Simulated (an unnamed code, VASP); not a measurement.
**Two plane-wave programs on Ru**

Contents of INCAR:

```
PREC = Accurate ; ENCUT = 560
EDIFF = 1E-6 ; ISMEAR = -1
SIGMA = 0.1 ; LREAL = False
LASPH = True ; NELM = 120
ALGO = Normal ; ISIF = 2
LWAVE = False ; LCHARG = False
GGA = CA ; NBANDS = 23
GGA_COMPAT = False
```

File KPOINTS:

```
Automatic mesh
0
Gamma
  19 19 11
```

POSCAR

```
Ru
1.0
    2.6775346364      0.0000000000      0.0000000000
   -1.3387673182      2.3188130146      0.0000000000
    0.0000000000      0.0000000000      4.2181251212
Ru
2
Direct
    0.3333333333      0.6666666667      0.2500000000
    0.6666666667      0.3333333333      0.7500000000
```

Input for the unnamed code:

```yaml
crystal:
  lattice:
    - [2.6775346364, 0.0, 0.0]
    - [-1.3387673182, 2.3188130146, 0.0]
    - [0.0, 0.0, 4.2181251212]
  atoms:
    - { symbol: Ru, position: [0.3333333333, 0.6666666667, 0.25] }
    - { symbol: Ru, position: [0.6666666667, 0.3333333333, 0.75] }
hamiltonian:
  xc: lda
  pseudopotentials:
    kind: paw
    paw:
      Ru: "pseudopotentials/Ru.paw"
basis:
  ecutwfc: 420
  fft_grid_basis: typed
kpoints:
  mp_grid: { grid: [19, 19, 11], shift: [0, 0, 0] }
magnetization:
  spin_polarized: false
scf:
  occupations: { method: fermi_dirac, width: 0.1 }
  lower_state_search: "off"
output:
  stress: true
```

Alike in both runs: task single point; functional LDA; k mesh 19 × 19 × 11; occupations fermi-dirac, width 0.1 eV; no spin polarisation.

|  | VASP | unnamed code |
| --- | --- | --- |
| version | VASP 6.6.1 | unnamed code |
| potentials or method | VASP PAW LDA potentials, release 64 (Ru_sv) | plane waves (420 eV) with PAW, scalar-relativistic |
| plane-wave cutoff (eV) | 560 | 420 |
| valence electrons in the cell | 32 | 32 |

```tsv
	VASP	unnamed code	unnamed code less VASP
pressure (GPa)	0.5	0.0	-0.55
traceless stress, the component that is largest in VASP (GPa)	0.56	0.55	-0.010
```

The unnamed code warns that its potentials were made for another functional, while VASP's fit it. LDA's correlation is that of Perdew and Zunger in VASP and of Perdew and Wang (1992) in the unnamed code.

Cost of the runs:

|  | unnamed code | VASP |
| --- | --- | --- |
| wall time | 2.1 s | not given |
| run on | 2 threads | 1 core |
| processor | Arm Neoverse V2 | AMD EPYC 7R13 (Zen 3) |
| launch command | `dft run input.yaml --threads 2 --pin off --max-ram 5120MiB --backend cpu --events-out ev --progress --plain --runs-dir out` | `mpirun -np 1 vasp_std > vasp.out` |

Each time is that of a single run on a shared host, so it is rough. A run may also have computed things that aren't shown. The unnamed code was a development build.
